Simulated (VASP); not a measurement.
# ZrTeSe in VASP: further runs, part 2 of 2

VASP 6.6.1. The steps go on from the part before.

### 5 Single point, PBE+D3(BJ)

This run uses another cell than the first one, of 135.35 Å³/atom, 1.004 times its volume.

INCAR reads:

```
PREC = Accurate ; ENCUT = 400
EDIFF = 1E-6 ; ISMEAR = 0
SIGMA = 0.1 ; LREAL = False
LASPH = True ; NELM = 120
ALGO = Normal ; ISIF = 2
LWAVE = False ; LCHARG = False
LDIPOL = True ; IDIPOL = 3
DIPOL = 0.5 0.5 0.500 ; GGA = PE
IVDW = 12 ; NBANDS = 19
GGA_COMPAT = False ; NELMDL = -8
```

KPOINTS reads:

```
Automatic mesh
0
Gamma
  12 12 1
```

POSCAR reads:

```
ZrTeSe
1.0
    3.8278358438      0.0000000000      0.0000000000
   -1.9139179219      3.3150030823      0.0000000000
    0.0000000000      0.0000000000     32.0000000000
Zr Se Te
1 1 1
Direct
    0.0000000000      0.0000000000      0.5041690171
    0.3333333333      0.6666666667      0.5511458727
    0.6666666667      0.3333333333      0.4446851103
```

Potentials or basis: VASP PAW PBE potentials, release 64 (Zr_sv, Se, Te).

Launch:

```console
$ cat potpaw_PBE.64/Zr_sv/POTCAR potpaw_PBE.64/Se/POTCAR potpaw_PBE.64/Te/POTCAR > POTCAR
$ mpirun -np 1 vasp_std > vasp.out
```

OUTCAR:

```text
PREC = Accurate
   ENCUT = 400
   EDIFF = 1E-6
   ISMEAR = 0
   LREAL = False
   LASPH = True
   NELM = 120
   ISIF = 2
   GGA = PE
   IVDW = 12
   NELMDL = -8
 IVDW          = 12

 ion  position               nearest neighbor table
   1  0.000  0.000  0.504-   2 2.67   2 2.67   2 2.67   3 2.92   3 2.92   3 2.92
   2  0.333  0.667  0.551-   1 2.67   1 2.67   1 2.67
   3  0.667  0.333  0.445-   1 2.92   1 2.92   1 2.92

  LATTYP: Found a hexagonal cell.
 ALAT       =     3.8278358438
 C/A-ratio  =     8.3598151294

  Lattice vectors:

 A1 = (   3.8278358438,   0.0000000000,   0.0000000000)
 A2 = (  -1.9139179219,   3.3150030823,   0.0000000000)
 A3 = (   0.0000000000,   0.0000000000,  32.0000000000)

Analysis of symmetry for initial positions (statically):
=====================================================================
 Subroutine PRICEL returns:
 Original cell was already a primitive cell.

 Routine SETGRP: Setting up the symmetry group for a
 hexagonal supercell.

 Subroutine GETGRP returns: Found  6 space group operations
 (whereof  6 operations were pure point group operations)
 out of a pool of 24 trial point group operations.

The static configuration has the point symmetry C_3v.

Analysis of symmetry for dynamics (positions and initial velocities):
=====================================================================
 Subroutine PRICEL returns:
 Original cell was already a primitive cell.

 Routine SETGRP: Setting up the symmetry group for a
 hexagonal supercell.

 Subroutine GETGRP returns: Found  6 space group operations
 (whereof  6 operations were pure point group operations)
 out of a pool of 24 trial point group operations.

The dynamic configuration has the point symmetry C_3v.

 Subroutine INISYM returns: Found  6 space group operations
 (whereof  6 operations are pure point group operations),
 and found     1 'primitive' translations

[... 116 lines left out ...]
   LHFCALC =     F    Hartree Fock is set to
   AEXX    =    0.0000 exact exchange contribution
   IVDW    =    12    specifies the selected vdW correction
   LEPSILON=     F    determine dielectric tensor
   LRPA    =     F    only Hartree local field effects (RPA)
 non-spin polarized calculation
 Gauss-broadening in eV      SIGMA  =   0.10
  energy-cutoff  :      400.00
  volume of cell :      406.06
 maximum number of plane-waves:      7403
 NGX is ok and might be reduce to    28
   NGX = 13   NGY = 13   NGZ =105

 dipolmoment           0.000000      0.000000     -0.008367 electrons x Angstroem

 number of electron      24.0000002 magnetization

 dipolmoment           0.000000      0.000000      0.003560 electrons x Angstroem

 Free energy of the ion-electron system (eV)
  ---------------------------------------------------
  ext. energy  EPLUGINS =         0.00000000
  ---------------------------------------------------
  free energy    TOTEN  =       -18.51482295 eV

  energy without entropy =      -18.50928393  energy(sigma->0) =      -18.51205344

 E-fermi :  -2.7114     XC(G=0):  -2.3098

 val. band max:       -2.7224762881   @ k =   0.5000  -0.0000   0.0000
 cond. band min:      -2.6806389496   @ k =   0.4167   0.0000   0.0000
 fundamental gap:      0.0418373385
 Fermi energy:        -2.7113644923

 k-point     1 :       0.0000    0.0000    0.0000
  band No.  band energies     occupation
      1     -52.3833      2.00000
      2     -30.4180      2.00000
      3     -30.3500      2.00000
      4     -30.3500      2.00000
      5     -15.9078      2.00000
      6     -13.9826      2.00000
[... 395 lines left out ...]
      6     -12.9053      2.00000
[... 11 lines left out ...]
     18       3.0222      0.00000
     19       4.1816      0.00000

------------------------ aborting loop because EDIFF is reached ----------------------------------------

 vacuum level on the upper side and lower side of the slab       (xc-potential included)         0.019        -0.031

 Edisp (eV)   -0.90075

 E8    (eV) :    -0.4443

  FORCE on cell =-STRESS in cart. coord.  units (eV):
  Direction    XX          YY          ZZ          XY          YZ          ZX
  --------------------------------------------------------------------------------------
  -------------------------------------------------------------------------------------
  Total       0.00327     0.00327     0.01413     0.00000    -0.00000     0.00000
  in kB       0.01289     0.01289     0.05577     0.00000    -0.00000     0.00000
  external pressure =        0.03 kB  Pullay stress =        0.00 kB

 VOLUME and BASIS-vectors are now :
 -----------------------------------------------------------------------------
  energy-cutoff  :      400.00
  volume of cell :      406.06
      direct lattice vectors                 reciprocal lattice vectors
     3.827835844  0.000000000  0.000000000     0.261244223  0.150829422  0.000000000
    -1.913917922  3.315003082  0.000000000     0.000000000  0.301658845  0.000000000
     0.000000000  0.000000000 32.000000000     0.000000000  0.000000000  0.031250000

 POSITION                                       TOTAL-FORCE (eV/Angst)
 -----------------------------------------------------------------------------------
      0.00000      0.00000     16.13341         0.000000      0.000000     -0.002933
     -0.00000      2.21000     17.63667        -0.000000     -0.000000      0.018043
      1.91392      1.10500     14.22992         0.000000     -0.000000     -0.015110
 -----------------------------------------------------------------------------------
    total drift:                                0.000000     -0.000000     -0.000150

  FREE ENERGIE OF THE ION-ELECTRON SYSTEM (eV)
  ---------------------------------------------------
  free  energy   TOTEN  =       -19.4155719412 eV

  energy  without entropy=      -19.4100329161  energy(sigma->0) =      -19.41280243

 vacuum level on the upper side and lower side of the slab         2.205         2.154
```

OSZICAR:

```text
N       E                     dE             d eps       ncg     rms          rms(c)
DAV:   1     0.152300399961E+03    0.15230E+03   -0.85359E+03   930   0.726E+02
DAV:   2    -0.124314229280E+01   -0.15354E+03   -0.14966E+03   992   0.183E+02
DAV:   3    -0.191346594103E+02   -0.17892E+02   -0.17833E+02  1283   0.579E+01
DAV:   4    -0.197788594405E+02   -0.64420E+00   -0.64243E+00  1046   0.100E+01
[... 16 lines left out ...]
DAV:  21    -0.185147876786E+02   -0.16979E-04   -0.16665E-07   790   0.208E-03    0.130E-03
DAV:  22    -0.185148134518E+02   -0.25773E-04   -0.85368E-07   766   0.244E-03    0.934E-04
DAV:  23    -0.185148184916E+02   -0.50397E-05   -0.98650E-08   747   0.106E-03    0.489E-04
DAV:  24    -0.185148225123E+02   -0.40207E-05   -0.10864E-07   710   0.867E-04    0.206E-04
DAV:  25    -0.185148229504E+02   -0.43806E-06   -0.29112E-09   651   0.215E-04
   1 F= -.19415572E+02 E0= -.19412802E+02  d E =-.553903E-02
```

Wall time 2.2 min (1 thread of AMD EPYC 9R45 (Zen 5), shared host); peak memory 0.45 GiB.

What came out:

- Free energy: -19.4156 eV
- Largest force: 0.018 eV/Å
- Band gap on the k mesh: zero (band 12 reaches -2.36 eV, above the bottom of band 13 at -2.72 eV)
- Dispersion energy per atom: -0.300 eV

Forces in eV/Å, atoms in the order of the input:
```
Zr   0.000  0.000 -0.003
Se   0.000  0.000  0.018
Te   0.000  0.000 -0.015
```

Levels at points of the mesh, in eV from the Fermi level:
```csv
k point,band 10,band 11,band 12,band 13,band 14,band 15
"(0.00, 0.00, 0.00)",-1.69,0.36,0.36,0.73,0.73,1.13
"(0.50, 0.00, 0.00)",-2.74,-1.86,-0.93,-0.01,2.22,2.56
```

Caveat: spin-orbit coupling is left out, which moves the levels of the heavy elements.

### 6 Overview

| cell | k mesh | gap on the mesh (eV) | largest force (eV/Å) |
| --- | --- | --- | --- |
| a = 3.821, b = 3.821, c = 32.000 Å, angles 90.0, 90.0, 120.0°, 3 atoms | 6 × 6 × 1 | none | 0.04 |
| a = 3.828, b = 3.828, c = 24.313 Å, angles 90.0, 90.0, 120.0°, 3 atoms | 9 × 9 × 1 | none | 0.01 |
| a = 3.821, b = 3.821, c = 32.000 Å, angles 90.0, 90.0, 120.0°, 3 atoms | 12 × 12 × 1 | none | 0.01 |
| a = 3.828, b = 3.828, c = 32.000 Å, angles 90.0, 90.0, 120.0°, 3 atoms | 12 × 12 × 1 | none | 0.02 |

Alike in all rows: task single point; level PBE+D3(BJ); potentials or basis VASP PAW PBE potentials, release 64 (Zr_sv, Se, Te); no spin polarisation; cutoff (eV) 400; smearing gaussian 0.1 eV.

Caveats: spin-orbit coupling is left out, which moves the levels of the heavy elements.

Total energies depend on the potentials used, so only differences within one code and one set of settings carry meaning.
